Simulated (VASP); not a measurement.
**B15N16 (a cell with a defect): single point with PBE**

The system is B15N16 (a cell with a defect).

```
CELL_PARAMETERS angstrom
-3.62411 3.62411 -3.62411
3.62411 3.62411 3.62411
3.62411 -3.62411 -3.62411
ATOMIC_POSITIONS crystal
B 0.99818 0.99809 0.00659
B 0.01043 0.25085 0.75261
B 0.01043 0.50362 0.49986
B 0.99817 0.75758 0.24709
B 0.25094 0.01034 0.75262
B 0.25093 0.50360 0.25934
B 0.25093 0.75085 0.99985
B 0.50368 0.01034 0.49986
B 0.50370 0.25084 0.25934
B 0.49144 0.49136 0.99313
B 0.49144 0.74410 0.74036
B 0.75767 0.99809 0.24711
B 0.75093 0.25084 0.99985
B 0.74420 0.49135 0.74036
B 0.75093 0.75085 0.49986
N 0.97637 0.97629 0.22530
N 0.99894 0.25085 0.00413
N 0.00721 0.50285 0.75185
N 0.99893 0.75512 0.49986
N 0.25093 0.99885 0.00413
N 0.25093 0.25084 0.77441
N 0.25093 0.52540 0.49985
N 0.25092 0.75511 0.24785
N 0.50293 0.00711 0.75185
N 0.52549 0.25085 0.49985
N 0.50294 0.50285 0.25612
N 0.49467 0.74658 0.99559
N 0.75519 0.99884 0.49985
N 0.75520 0.25085 0.24786
N 0.74665 0.49457 0.99557
N 0.74666 0.74657 0.74359
```

```json
{
  "Program": "VASP 6.6.1",
  "Task": "single point",
  "Functional": "PBE",
  "Potentials or basis": "VASP PAW PBE potentials, release 64 (B, N)",
  "Cutoff": "520 eV",
  "k mesh": "1 × 1 × 1",
  "Occupations": "fermi-dirac, width 0.01 eV",
  "Spin": "no spin polarisation"
}
```

| Item | Value |
| --- | --- |
| Largest force | 0.026 eV/Å |

Forces on the atoms (eV/Å):
```
B   -0.007  0.024  0.007
B    0.007 -0.008  0.023
B    0.006 -0.024  0.007
B   -0.008 -0.007 -0.023
B   -0.023 -0.007 -0.007
B   -0.023  0.007  0.007
B    0.000 -0.002 -0.001
B   -0.008 -0.023 -0.007
B   -0.007  0.007  0.024
B    0.007  0.024 -0.007
B    0.008  0.008 -0.023
B    0.023 -0.007  0.008
B    0.000 -0.002  0.000
B    0.023  0.008 -0.007
B    0.000 -0.002  0.000
N    0.004  0.004 -0.003
N   -0.009  0.008 -0.003
N   -0.003 -0.008  0.009
N   -0.007  0.003 -0.008
N    0.003  0.008  0.008
N   -0.003  0.003  0.003
N   -0.003 -0.003 -0.004
N    0.003 -0.006 -0.009
N   -0.007 -0.007  0.003
N    0.003 -0.004  0.003
N   -0.008 -0.004  0.008
N   -0.004  0.007 -0.008
N    0.008  0.004  0.007
N    0.008 -0.008 -0.004
N    0.009  0.009  0.002
N    0.008 -0.002 -0.008
```

Levels at points of the mesh, in eV from the Fermi level:
| k point | band 60 | band 61 | band 62 | band 63 | band 64 | band 65 | band 66 | band 67 | band 68 | band 69 |
| --- | --- | --- | --- | --- | --- | --- | --- | --- | --- | --- |
| (0.00, 0.00, 0.00) | -2.25 | -2.25 | -0.32 | -0.32 | -0.32 | 2.99 | 2.99 | 2.99 | 7.15 | 7.15 |

Wall time 25 s on 1 thread of AMD EPYC 9R45 96-Core Processor (Zen 5) (shared host), peak memory 0.28 GiB.

Caveat: the k points lie up to 1.23 Å⁻¹ apart; the cell carries a net charge on a neutralising background, which shifts energy and pressure; the cell is charged against a uniform background, so pressure and absolute levels hang on convention.
